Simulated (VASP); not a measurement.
A run of VASP 6.6.1:

File INCAR:

```
  PREC = Accurate
  ENCUT = 600
  EDIFF = 1E-6
  ISMEAR = 0
  SIGMA = 0.05
  LREAL = F
  LASPH = T
  NELM = 80
  ALGO = Normal
  ISIF = 3
  LWAVE = F
  LCHARG = F
  GGA = PE
  IBRION = 2
  NSW = 80
  EDIFFG = -0.01
```

KPOINTS

```
Automatic mesh
0
Gamma
  16 16 10
```

File POSCAR:

```
Au
1.0
    2.8847937833      0.0000000000      0.0000000000
   -1.4423968916      2.4983047010      0.0000000000
    0.0000000000      0.0000000000      4.7118298460
Au
2
Direct
    0.3333333333      0.6666666667      0.7500000000
    0.6666666667      0.3333333333      0.2500000000
```

Potentials or basis: VASP PAW PBE potentials, release 64 (Au).

Run with:

```bash
$ cat potpaw_PBE.64/Au/POTCAR > POTCAR
$ mpirun -np 1 vasp_std > vasp.out
```

Hardware: 1 thread of Intel(R) Xeon(R) 6975P-C (Granite Rapids), with other jobs on the host.

Problem. Estimate the wall time of this run.

Solution. Wall time 110 s on 1 thread of Intel(R) Xeon(R) 6975P-C (Granite Rapids), on a shared host, peak memory 0.24 GiB. Counts: scf iterations 49, k points 180, ion steps 7.
